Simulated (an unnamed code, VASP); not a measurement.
**Two plane-wave programs on ScPt3**

File INCAR:

```
PREC = Accurate
ENCUT = 500
EDIFF = 1E-6
ISMEAR = 0
SIGMA = 0.1
LREAL = F
LASPH = T
NELM = 120
ALGO = Normal
ISIF = 2
LWAVE = F
LCHARG = F
GGA = B5
ALDAX = 1.0
AGGAX = 1.0
AGGAC = 1.0
ALDAC = 0.0
NBANDS = 28
GGA_COMPAT = F
```

File KPOINTS:

```
regular mesh
0
Gamma
  6 6 6
```

Contents of POSCAR:

```
ScPt3
1.0
    3.9580000000      0.0000000000      0.0000000000
    0.0000000000      3.9580000000      0.0000000000
    0.0000000000      0.0000000000      3.9580000000
Sc Pt
1 3
Direct
    0.0000000000      0.0000000000      0.0000000000
    0.0000000000      0.5000000000      0.5000000000
    0.5000000000      0.0000000000      0.5000000000
    0.5000000000      0.5000000000      0.0000000000
```

Input for the unnamed code:

```yaml
crystal:
  lattice:
    a: 3.958
    b: 3.958
    c: 3.958
    alpha: 90.0
    beta: 90.0
    gamma: 90.0
  atoms:
    - { symbol: Sc, position: [0.0, 0.0, 0.0] }
    - { symbol: Pt, position: [0.0, 0.5, 0.5] }
    - { symbol: Pt, position: [0.5, 0.0, 0.5] }
    - { symbol: Pt, position: [0.5, 0.5, 0.0] }
basis:
  ecutwfc: 470.0
kpoints:
  mp_grid:
    grid: [6, 6, 6]
hamiltonian:
  xc: blyp
scf:
  convergence:
    dr2_threshold: 1.0e-06
  mixing:
    algorithm: msr1
    preconditioner: kerker_dos
  occupations:
    method: gaussian
output:
  stress: true
```

Alike in both runs: task single point; functional BLYP; k mesh 6 × 6 × 6; no spin polarisation.

|  | VASP | unnamed code |
| --- | --- | --- |
| version | VASP 6.6.1 | unnamed code |
| potentials or method | VASP PAW PBE potentials, release 64 (Sc_sv, Pt), cutoff 500 eV | plane waves, PAW |
| occupations | gaussian, width 0.1 eV | gaussian |
| valence electrons in the cell | 41 | 65 |

The unnamed code gave:

```
pressure (GPa) : 19.1
```

Task: What did VASP give for the same quantities?

Result: Pressure (GPa): 20.4.

VASP's potentials were made for PBE, not for BLYP. VASP's potentials hold 41 valence electrons a cell and the unnamed code's 65, so a difference there can come from the potentials and not from the codes. The unnamed code's warnings: stress scf threshold loose.

Neither program's run includes spin-orbit coupling.
